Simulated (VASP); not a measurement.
Write the native input for VASP 6.6.1 that does the following.

| Quantity | Value |
| --- | --- |
| Task | single point |
| Functional | LDA |
| Potentials or basis | VASP PAW LDA potentials, release 64 (Zn, Se) |
| Cutoff | 500 eV |
| k mesh | 8 × 8 × 8 |
| Occupations | gaussian, width 0.01 eV |
| Spin | no spin polarisation |
| Dipole correction | no |
| Further INCAR settings | ALGO = Normal; EDIFF = 1e-06; NBANDS = 16 |

The structure of ZnSe lies in POSCAR:

```
ZnSe
1.0
    0.0000000000      2.7761604567      2.7926733534
    2.7761604567      0.0000000000      2.7926733534
    2.7761604567      2.7761604567      0.0000000000
Zn Se
1 1
Direct
    0.0000000000      0.0000000000      0.0000000000
    0.2500000000      0.2500000000      0.2500000000
```

These files were run (other wordings do the same):

INCAR

```
PREC = Accurate
ENCUT = 500
EDIFF = 1E-6
ISMEAR = 0
SIGMA = 0.01
LREAL = F
LASPH = T
NELM = 120
ALGO = Normal
ISIF = 2
LWAVE = F
LCHARG = F
GGA = CA
NBANDS = 16
GGA_COMPAT = F
```

KPOINTS

```
Automatic mesh
0
Gamma
  8 8 8
```

Potentials or basis: VASP PAW LDA potentials, release 64 (Zn, Se).

Run with:

```bash
$ cat potpaw_LDA.64/Zn/POTCAR potpaw_LDA.64/Se/POTCAR > POTCAR
$ mpirun -np 1 vasp_std > vasp.out
```

Results of the run:

The pressure is 0.5 GPa. The band gap on the k mesh is 1.29 eV.

It took 45 s on 1 thread of Intel(R) Xeon(R) Processor (Emerald Rapids), with other jobs on the host, peak memory 0.17 GiB.
